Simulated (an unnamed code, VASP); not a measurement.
Al2Te3H in VASP and in the unnamed code

```
Al Te H
1.0
     7.44288    0.00000    0.00000
    -3.72144    6.44572    0.00000
     0.00000    0.00000    3.72491
Al Te H
2 3 1
Direct
  0.66667 0.33333 0.50000
  0.33333 0.66667 0.50000
  0.00000 0.50000 0.00000
  0.50000 0.50000 0.00000
  0.50000 0.00000 0.00000
  0.00000 0.00000 0.50000
```

Change from the starting cell: species swapped into the DyB2Rh3 type (P6/mmm, No. 191).

Alike in both runs: functional PBE; k mesh 6 × 6 × 10; occupations gaussian, width 0.1 eV; no spin polarisation.

The unnamed code relaxed the structure, and its values are those at the end. VASP's run is a single point on that final structure, the one shown.

|  | VASP | unnamed code |
| --- | --- | --- |
| version | VASP 6.6.1 | unnamed code |
| potentials or method | VASP PAW PBE potentials, release 64 (Al, Te, H) | scalar-relativistic, plane waves, PAW |
| plane-wave cutoff (eV) | 520 | 420 |
| valence electrons in the cell | 25 | 55 |

|  | VASP | unnamed code | unnamed code less VASP |
| --- | --- | --- | --- |
| gap on the k mesh at the Fermi level (eV) | none | none | - |
| pressure (GPa) | 0.0 | 0.0 | -0.02 |

A gap of «none» marks a metal or a gap that the smearing closes. With one functional, cell and mesh, what is left measures potentials, basis and numerics. VASP's potentials hold 25 valence electrons a cell and the unnamed code's 55, so a difference there can come from the potentials and not from the codes.

Spin-orbit coupling is off throughout.

Cost of the runs:

- unnamed code: 133 s of wall time on 1 thread of an Arm Neoverse V2, started by `dft run input.yaml --threads 1 --pin off --max-ram 2048MiB --backend cpu --events-out ev --progress --plain --runs-dir out`.

Each time is that of a single run on a shared host, so it is rough. The unnamed code's time covers its whole relaxation, of 9 steps. The unnamed code was a development build. These times show the scale of the cost.
